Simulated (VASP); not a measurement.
## La3Pb: single point with LDA

Crystal: La3Pb.

```
La Pb
1.0
     5.07332    0.00000    0.00000
     0.00000    5.07332    0.00000
     0.00000    0.00000    5.07332
La Pb
3 1
Direct
  0.50000 0.50000 0.00000
  0.50000 0.00000 0.50000
  0.00000 0.50000 0.50000
  0.00000 0.00000 0.00000
```

```
Program             : VASP 6.6.1
Task                : single point
Functional          : LDA
Potentials or basis : VASP PAW LDA potentials, release 64 (La, Pb_d)
Cutoff              : 500 eV
k mesh              : 5 × 5 × 5
Occupations         : gaussian, width 0.05 eV
Spin                : no spin polarisation
```

| Quantity | Value |
| --- | --- |
| Pressure | -3.7 GPa |
| Band gap on the k mesh | zero (an odd number of electrons rules out a gap without spin polarisation) |

Levels at points of the mesh, in eV from the Fermi level:
```tsv
k point	band 21	band 22	band 23	band 24	band 25	band 26	band 27	band 28
(0.00, 0.00, 0.00)	-1.07	-0.92	-0.92	-0.92	0.00	0.00	0.00	1.29
```

Wall time 66 s on 1 thread of Intel Xeon 8481C, with other jobs on the host, peak memory 0.22 GiB.

Caveat: the cell stands under tension; spin-orbit coupling is left out, which moves the levels of the heavy elements.
